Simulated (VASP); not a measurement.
# BaPt4I (P-43m) in VASP: a series of runs

The runs below take BaPt4I through relaxation of cell and atoms, single point, with PBE.

All numbers are computed with VASP 6.6.1; they aren't measurements. Logs are shortened: lines on timing, memory, paths and dates and some standing lists are left out, and cuts for length are marked.

**1. The cell of the first run**

The structure is cubic, space group P-43m (No. 215). The conventional cell has a = 5.582 Å, b = 5.582 Å, c = 5.582 Å, α = 90.00°, β = 90.00°, γ = 90.00°. Ba (site symmetry -43m) has 4 Pt at 2.80 Å within 3.7 Å. Within 2.8 Å of Pt (site symmetry 3m) lie 1 I at 2.04 Å and 1 Ba at 2.80 Å. Within 2.7 Å of I (site symmetry -43m) lie 4 Pt at 2.04 Å.

The cell was generated, and may not be a known phase.

**2. Relaxation of cell and atoms, PBE**

The input, INCAR:

```
ALGO = Normal ; EDIFF = 1E-7
EDIFFG = -0.08 ; ENCUT = 500
GGA = PE ; GGA_COMPAT = F
IBRION = 2 ; ISIF = 3
ISMEAR = 0 ; LASPH = T
LCHARG = F ; LREAL = F
LWAVE = F ; NELM = 120
NELMIN = 4 ; NSW = 36
PREC = Accurate ; SIGMA = 0.2
```

The input, KPOINTS:

```
k-points
0
Gamma
  3 3 3
```

The input, POSCAR:

```
BaPt4I
1.0
    5.5821604500      0.0000000000      0.0000000000
    0.0000000000      5.5821604500      0.0000000000
    0.0000000000      0.0000000000      5.5821604500
Ba Pt I
1 4 1
Direct
    0.5000000000      0.5000000000      0.5000000000
    0.2106285500      0.2106285500      0.2106285500
    0.7893714500      0.7893714500      0.2106285500
    0.7893714500      0.2106285500      0.7893714500
    0.2106285500      0.7893714500      0.7893714500
    0.0000000000      0.0000000000      0.0000000000
```

Potentials or basis: VASP PAW PBE potentials, release 64 (Ba_sv, Pt, I).

Command:

```sh
> cat potpaw_PBE.64/Ba_sv/POTCAR potpaw_PBE.64/Pt/POTCAR potpaw_PBE.64/I/POTCAR > POTCAR
> mpirun -np 1 vasp_std > vasp.out
```

OUTCAR:

```text
EDIFF = 1E-7
   EDIFFG = -0.08
   ENCUT = 500
   GGA = PE
   IBRION = 2
   ISIF = 3
   ISMEAR = 0
   LASPH = T
   LREAL = F
   NELM = 120
   NELMIN = 4
   NSW = 36
   PREC = Accurate

 ion  position               nearest neighbor table
   1  0.500  0.500  0.500-   2 2.80   3 2.80   4 2.80   5 2.80
   2  0.211  0.211  0.211-   6 2.04   1 2.80   4 3.33   5 3.33   3 3.33
   3  0.789  0.789  0.211-   6 2.04   1 2.80   4 3.33   5 3.33   2 3.33
   4  0.789  0.211  0.789-   6 2.04   1 2.80   3 3.33   5 3.33   2 3.33
   5  0.211  0.789  0.789-   6 2.04   1 2.80   3 3.33   4 3.33   2 3.33
   6  0.000  0.000  0.000-   2 2.04   3 2.04   4 2.04   5 2.04

  LATTYP: Found a simple cubic cell.
 ALAT       =     5.5821604500

  Lattice vectors:

 A1 = (   5.5821604500,   0.0000000000,   0.0000000000)
 A2 = (   0.0000000000,   5.5821604500,   0.0000000000)
 A3 = (   0.0000000000,   0.0000000000,   5.5821604500)

Analysis of symmetry for initial positions (statically):
=====================================================================
 Subroutine PRICEL returns:
 Original cell was already a primitive cell.

 Routine SETGRP: Setting up the symmetry group for a
 simple cubic supercell.

 Subroutine GETGRP returns: Found 24 space group operations
 (whereof 24 operations were pure point group operations)
 out of a pool of 48 trial point group operations.

The static configuration has the point symmetry T_d .

Analysis of symmetry for dynamics (positions and initial velocities):
=====================================================================
 Subroutine PRICEL returns:
 Original cell was already a primitive cell.

 Routine SETGRP: Setting up the symmetry group for a
 simple cubic supercell.

 Subroutine GETGRP returns: Found 24 space group operations
 (whereof 24 operations were pure point group operations)
 out of a pool of 48 trial point group operations.

The dynamic configuration has the point symmetry T_d .

 Subroutine INISYM returns: Found 24 space group operations
 (whereof 24 operations are pure point group operations),
 and found     1 'primitive' translations

----------------------------------------------------------------------------------------

                                     Primitive cell

  volume of cell :     173.9430

  direct lattice vectors                    reciprocal lattice vectors
     5.582160450  0.000000000  0.000000000     0.179142110  0.000000000  0.000000000
     0.000000000  5.582160450  0.000000000     0.000000000  0.179142110  0.000000000
     0.000000000  0.000000000  5.582160450     0.000000000  0.000000000  0.179142110

  length of vectors
     5.582160450  5.582160450  5.582160450     0.179142110  0.179142110  0.179142110

  position of ions in fractional coordinates (direct lattice)
     0.500000000  0.500000000  0.500000000
     0.210628550  0.210628550  0.210628550
     0.789371450  0.789371450  0.210628550
     0.789371450  0.210628550  0.789371450
     0.210628550  0.789371450  0.789371450
     0.000000000  0.000000000  0.000000000

  ion indices of the primitive-cell ions
   primitive index   ion index
                 1           1
                 2           2
                 3           3
                 4           4
                 5           5
                 6           6

----------------------------------------------------------------------------------------

 KPOINTS: k-points

Automatic generation of k-mesh.
 Grid dimensions read from file:
 generate k-points for:    3    3    3

 Generating k-lattice:

  Cartesian coordinates                     Fractional coordinates (reciprocal lattice)
     0.059714037  0.000000000  0.000000000     0.333333333  0.000000000  0.000000000
     0.000000000  0.059714037  0.000000000     0.000000000  0.333333333  0.000000000
     0.000000000  0.000000000  0.059714037     0.000000000  0.000000000  0.333333333

  Length of vectors
     0.059714037  0.059714037  0.059714037

  Shift w.r.t. Gamma in fractional coordinates (k-lattice)
     0.000000000  0.000000000  0.000000000

 Subroutine IBZKPT returns following result:
 ===========================================

 Found      4 irreducible k-points:

 Following reciprocal coordinates:
            Coordinates               Weight
  0.000000  0.000000  0.000000      1.000000
  0.333333  0.000000  0.000000      6.000000
  0.333333  0.333333  0.000000     12.000000
  0.333333  0.333333  0.333333      8.000000
   k-points           NKPTS =      4   k-points in BZ     NKDIM =      4   number of bands    NBANDS=     34
   number of dos      NEDOS =    301   number of ions     NIONS =      6
   total plane-waves  NPLWV =  74088
   dimension x,y,z NGX =    42 NGY =   42 NGZ =   42
   dimension x,y,z NGXF=    84 NGYF=   84 NGZF=   84
   ions per type =               1   4   1
   NGX,Y,Z   is equivalent  to a cutoff of  12.51, 12.51, 12.51 a.u.
   NGXF,Y,Z  is equivalent  to a cutoff of  25.02, 25.02, 25.02 a.u.
 SYSTEM =  unknown system
   PREC   = accura    normal or accurate (medium, high low for compatibility)
   ISTART =      0    job   : 0-new  1-cont  2-samecut
   ICHARG =      2    charge: 1-file 2-atom 10-const
   ISPIN  =      1    spin polarized calculation?
   LNONCOLLINEAR =      F non collinear calculations
   LSORBIT =      F    spin-orbit coupling
   LASPH  =      T    aspherical Exc in radial PAW
   ENCUT  =  500.0 eV  36.75 Ry    6.06 a.u.  10.18 10.18 10.18*2*pi/ulx,y,z
   NELM   =    120;   NELMIN=  4; NELMDL= -5     # of ELM steps
   EDIFF  = 0.1E-06   stopping-criterion for ELM
   LREAL  =      F    real-space projection
   EDIFFG = -.8E-01   stopping-criterion for IOM
   NSW    =     36    number of steps for IOM
   IBRION =      2    ionic relax: 0-MD 1-quasi-New 2-CG
   NFREE  =      1    steps in history (QN), initial steepest desc. (CG)
   ISIF   =      3    stress and relaxation
   ISYM   =      2    0-nonsym 1-usesym 2-fastsym
   POTIM  = 0.5000    time-step for ionic-motion
   TEBEG  =    0.0;   TEEND  =   0.0 temperature during run
   PSTRESS=    0.0 pullay stress
   NELECT =      57.0000    total number of electrons
   NUPDOWN=      -1.0000    fix difference up-down
   EMIN   =  10.00;   EMAX   =-10.00  energy-range for DOS
   EFERMI =   0.00;   METHOD = LEGACY
   ISMEAR =     0;   SIGMA  =   0.20  broadening in eV -4-tet -1-fermi 0-gaus
   EFERMI_NEDOS =   21; number of points for ismear=-14 and -15
   IALGO  =     38    algorithm
   IMIX   =      4    mixing-type and parameters
     AMIX     =   0.40;   BMIX     =  1.00
     AMIX_MAG =   1.60;   BMIX_MAG =  1.00
  volume/ion in A,a.u.               =      28.99       195.64
  Fermi-wavevector in a.u.,A,eV,Ry     =   1.128663  2.132863 17.332180  1.273879
  Thomas-Fermi vector in A             =   2.265353
   LORBIT       =      0    0 simple, 1 ext, 2 COOP (PROOUT), +10 PAW based schemes
   GGA     = PE    functional components
   LHFCALC =     F    Hartree Fock is set to
   AEXX    =    0.0000 exact exchange contribution
   IVDW    =     0    specifies the selected vdW correction
   LEPSILON=     F    determine dielectric tensor
   LRPA    =     F    only Hartree local field effects (RPA)
 conjugate gradient relaxation of ions
 non-spin polarized calculation
 Gauss-broadening in eV      SIGMA  =   0.20
  energy-cutoff  :      500.00
  volume of cell :      173.94
 maximum number of plane-waves:      4438
 NGX is ok and might be reduce to    42

--------------------------------------- Ionic step        1  -------------------------------------------

 number of electron      56.9999994 magnetization

 Free energy of the ion-electron system (eV)
  ---------------------------------------------------
  ext. energy  EPLUGINS =         0.00000000
  ---------------------------------------------------
  free energy    TOTEN  =        -9.84394453 eV

  energy without entropy =       -9.76364358  energy(sigma->0) =       -9.80379406

 E-fermi :   4.7134     XC(G=0):  -9.4445

 val. band max:        4.3799941059   @ k =   0.3333   0.0000   0.0000
 cond. band min:       4.7620820325   @ k =   0.3333   0.3333   0.0000
 fundamental gap:      0.3820879266
 Fermi energy:         4.7134353993

 k-point     1 :       0.0000    0.0000    0.0000
  band No.  band energies     occupation
      1     -23.8425      2.00000
      2     -12.8784      2.00000
      3      -9.3454      2.00000
      4      -9.3454      2.00000
      5      -9.3454      2.00000
      6      -4.0516      2.00000
[... 250 lines left out ...]
  FREE ENERGIE OF THE ION-ELECTRON SYSTEM (eV)
  ---------------------------------------------------
  free  energy   TOTEN  =       -13.4817164047 eV

  energy  without entropy=      -13.1021114919  energy(sigma->0) =      -13.29191395

 E-fermi :  -1.2861     XC(G=0):  -6.1469

 val. band max:       -1.3908574797   @ k =   0.3333   0.3333   0.3333
 cond. band min:      -1.1341417556   @ k =   0.3333   0.3333   0.0000
 fundamental gap:      0.2567157241
 Fermi energy:        -1.2860698589

 k-point     1 :       0.0000    0.0000    0.0000
  band No.  band energies     occupation
      1     -28.0406      2.00000
      2     -13.4482      2.00000
      3     -13.4482      2.00000
      4     -13.4482      2.00000
      5     -13.3658      2.00000
      6      -3.6349      2.00000
[... 137 lines left out ...]
     33       1.9077      0.00000
     34       1.9077      0.00000

[... ionic steps 4 to 7 ...]

--------------------------------------- Ionic step        8  -------------------------------------------

 number of electron      56.9999973 magnetization

------------------------ aborting loop because EDIFF is reached ----------------------------------------

  FORCE on cell =-STRESS in cart. coord.  units (eV):
  Direction    XX          YY          ZZ          XY          YZ          ZX
  --------------------------------------------------------------------------------------
  -------------------------------------------------------------------------------------
  Total        0.3192436      0.3192436      0.3192436      0.0000000      0.0000000     -0.0000000
  in kB        2.3352456      2.3352456      2.3352456      0.0000000      0.0000000     -0.0000000
  external PRESSURE =       2.3352456 kB  Pullay stress =       0.0000000 kB
[... 65 lines left out ...]
  energy  without entropy=      -18.7907928832  energy(sigma->0) =      -18.82702604

--------------------------------------- Ionic step       10  -------------------------------------------

 number of electron      56.9999979 magnetization

 Free energy of the ion-electron system (eV)
  ---------------------------------------------------
  ext. energy  EPLUGINS =         0.00000000
  ---------------------------------------------------
  free energy    TOTEN  =       -18.86942754 eV

  energy without entropy =      -18.79679065  energy(sigma->0) =      -18.83310909

 E-fermi :   2.2724     XC(G=0):  -8.4098

 val. band max:        1.9696341980   @ k =   0.0000   0.0000   0.0000
 cond. band min:       2.2879244637   @ k =   0.3333   0.3333   0.0000
 fundamental gap:      0.3182902656
 Fermi energy:         2.2724225457

 k-point     1 :       0.0000    0.0000    0.0000
  band No.  band energies     occupation
      1     -25.5578      2.00000
      2     -12.9102      2.00000
      3     -11.0525      2.00000
      4     -11.0525      2.00000
      5     -11.0525      2.00000
      6      -3.8050      2.00000
[... 170 lines left out ...]
  FREE ENERGIE OF THE ION-ELECTRON SYSTEM (eV)
  ---------------------------------------------------
  free  energy   TOTEN  =       -18.8694275375 eV

  energy  without entropy=      -18.7967906506  energy(sigma->0) =      -18.83310909

 reached required accuracy - stopping structural energy minimisation
```

Wall time 6.8 min (1 thread of Intel Xeon 8481C, shared host); peak memory 0.28 GiB.

Results:

```
Free energy                           : -18.8694 eV
Relaxed volume                        : 36.65 Å³/atom
Relaxed cell                          : a = 6.036 Å, b = 6.036 Å, c = 6.036 Å, α = 90.00°, β = 90.00°, γ = 90.00°
Space group after relaxing (to 0.1 Å) : P-43m (No. 215)
Energy gained by relaxing             : 1504.2 meV/atom
Ionic steps                           : 10
Pressure after relaxing               : 0.2 GPa
Largest force after relaxing          : 0.074 eV/Å
Band gap on the k mesh                : zero (an odd number of electrons rules out a gap without spin polarisation)
```

Forces in eV/Å, atoms in the order of the input:
```
Ba   0.000  0.000  0.000
Pt  -0.043 -0.043 -0.043
Pt   0.043  0.043 -0.043
Pt   0.043 -0.043  0.043
Pt  -0.043  0.043  0.043
I    0.000  0.000  0.000
```

The path:
```tsv
step	energy change (eV)	largest force (eV/Å)	pressure (GPa)	volume (Å³)
1	0.0000	13.9212	40.05	173.94
2	-3.1846	0.4134	-2.09	427.56
3	-3.6378	0.5293	-2.45	402.34
4	-4.1763	0.6666	-2.85	377.39
5	-7.9068	1.2287	-3.91	262.68
6	-9.0064	0.0860	1.09	215.27
7	-9.0095	0.3203	-0.36	221.99
8	-9.0198	0.1562	0.23	219.03
9	-9.0193	0.0977	0.44	218.06
10	-9.0255	0.0737	0.25	219.90
```

Final structure:
```
CELL_PARAMETERS angstrom
6.03594 0.00000 0.00000
0.00000 6.03594 0.00000
0.00000 0.00000 6.03594
ATOMIC_POSITIONS crystal
Ba 0.50000 0.50000 0.50000
Pt 0.23679 0.23679 0.23679
Pt 0.76321 0.76321 0.23679
Pt 0.76321 0.23679 0.76321
Pt 0.23679 0.76321 0.76321
I 0.00000 0.00000 0.00000
```

Caveat: the k points lie up to 0.35 Å⁻¹ apart in the final cell, too coarse for converged energies and pressures of a metal; the volume moved by over 15 % at a fixed basis, so the end points are rough; spin-orbit coupling is left out, which moves the levels of the heavy elements; the relaxation stopped at a loose force limit of 0.08 eV/Å, so its end isn't a converged minimum.

**3. Single point, PBE**

This run uses another cell than the first one, of 34.77 Å³/atom.

The input, INCAR:

```
SYSTEM = BaPt4I
PREC = Accurate
ENCUT = 500
EDIFF = 1E-6
ISMEAR = 0
SIGMA = 0.2
LREAL = .False.
LASPH = .True.
NELM = 120
ALGO = Normal
ISIF = 2
LWAVE = .False.
LCHARG = .False.
GGA = PE
NBANDS = 38
GGA_COMPAT = .False.
```

The input, KPOINTS:

```
Automatic mesh
0
Gamma
  3 3 3
  0 0 0
```

The input, POSCAR:

```
BaPt4I
1.0
    5.9309919385      0.0000000000      0.0000000000
    0.0000000000      5.9309919385      0.0000000000
    0.0000000000      0.0000000000      5.9309919385
Ba Pt I
1 4 1
Direct
    0.5000000000      0.5000000000      0.5000000000
    0.2439255357      0.2439255357      0.2439255357
    0.7560744643      0.7560744643      0.2439255357
    0.7560744643      0.2439255357      0.7560744643
    0.2439255357      0.7560744643      0.7560744643
    0.0000000000      0.0000000000      0.0000000000
```

Potentials or basis: VASP PAW PBE potentials, release 64 (Ba_sv, Pt, I).

Command:

```sh
> cat potpaw_PBE.64/Ba_sv/POTCAR potpaw_PBE.64/Pt/POTCAR potpaw_PBE.64/I/POTCAR > POTCAR
> mpirun -np 1 vasp_std > vasp.out
```

Wall time 61 s (1 thread of Intel Xeon 8481C, shared host); peak memory 0.32 GiB.

The run converged. Its results:

* Free energy: -18.7187 eV
* Pressure: 1.3 GPa
* Largest force: 0.690 eV/Å
* Band gap on the k mesh: zero (an odd number of electrons rules out a gap without spin polarisation)

Forces in eV/Å, atoms in the order of the input:
```
Ba   0.000  0.000  0.000
Pt  -0.398 -0.398 -0.398
Pt   0.398  0.398 -0.398
Pt   0.398 -0.398  0.398
Pt  -0.398  0.398  0.398
I    0.000  0.000  0.000
```

Levels at points of the mesh, in eV from the Fermi level:
```
           k point  band 25  band 26  band 27  band 28  band 29  band 30  band 31  band 32
(0.00, 0.00, 0.00)    -0.79    -0.79    -0.42    -0.42    -0.42     0.92     0.92     1.89
```

Caveat: spin-orbit coupling is left out, which moves the levels of the heavy elements.

**4. Single point, PBE**

This run uses another cell than the first one, of 34.34 Å³/atom.

The input, INCAR:

```
SYSTEM = BaPt4I
ALGO = Normal ; EDIFF = 1E-6
ENCUT = 500 ; GGA = PE
GGA_COMPAT = .FALSE. ; ISIF = 2
ISMEAR = 0 ; LASPH = .TRUE.
LCHARG = .FALSE. ; LREAL = .FALSE.
LWAVE = .FALSE. ; NBANDS = 38
NELM = 120 ; PREC = Accurate
SIGMA = 0.2
```

The input, KPOINTS:

```
k-points
0
G
  3 3 3
  0 0 0
```

The input, POSCAR:

```
BaPt4I
1.0
    5.9063361470      0.0000000000      0.0000000000
    0.0000000000      5.9063361470      0.0000000000
    0.0000000000      0.0000000000      5.9063361470
Ba Pt I
1 4 1
Direct
    0.0000000000      0.0000000000      0.0000000000
    0.7453124374      0.7453124374      0.7453124374
    0.2546875626      0.2546875626      0.7453124374
    0.2546875626      0.7453124374      0.2546875626
    0.7453124374      0.2546875626      0.2546875626
    0.5000000000      0.5000000000      0.5000000000
```

Command:

```sh
> cat potpaw_PBE.64/Ba_sv/POTCAR potpaw_PBE.64/Pt/POTCAR potpaw_PBE.64/I/POTCAR > POTCAR
> mpirun -np 1 vasp_std > vasp.out
```

Run time: 60 s. Hardware: 1 thread of Intel Xeon 8481C, shared host; peak memory 0.32 GiB.

It converged, with:

```yaml
Free_energy: -18.6508 eV
Pressure: 1.7 GPa
Largest_force: 0.835 eV/Å
Band_gap_on_the_k_mesh: zero (an odd number of electrons rules out a gap without spin polarisation)
```

Forces on the atoms (eV/Å):
```
Ba   0.000  0.000  0.000
Pt  -0.482 -0.482 -0.482
Pt   0.482  0.482 -0.482
Pt   0.482 -0.482  0.482
Pt  -0.482  0.482  0.482
I    0.000  0.000  0.000
```

Levels at points of the mesh, in eV from the Fermi level:
```csv
k point,band 26,band 27,band 28,band 29,band 30,band 31
"(0.00, 0.00, 0.00)",-0.84,-0.46,-0.46,-0.46,0.87,0.87
```

Caveat: spin-orbit coupling is left out, which moves the levels of the heavy elements.

**5. Overview**

| task | cell | gap on the mesh (eV) | pressure (GPa) | largest force (eV/Å) |
| --- | --- | --- | --- | --- |
| relaxation of cell and atoms | relaxed from a = 5.582 Å, 6 atoms, atomic positions A | none | 0.2 | 0.07 |
| single point | a = 5.931 Å, 6 atoms, atomic positions B | none | 1.3 | 0.69 |
| single point | a = 5.906 Å, 6 atoms, atomic positions C | none | 1.7 | 0.84 |

Alike in all rows: level PBE; potentials or basis VASP PAW PBE potentials, release 64 (Ba_sv, Pt, I); no spin polarisation; k mesh 3 × 3 × 3; cutoff (eV) 500; smearing gaussian 0.2 eV.

Caveats: some runs use coarse meshes; spin-orbit coupling is left out, which moves the levels of the heavy elements; the volume moved by over 15 % at a fixed basis, so the end points are rough (at least some runs); the relaxation stopped at a loose force limit of 0.08 eV/Å, so its end isn't a converged minimum (at least some runs).

Total energies depend on the potentials used, so only differences within one code and one set of settings carry meaning.

The gap in the log of VASP goes by the Fermi energy; the results here count the filled bands.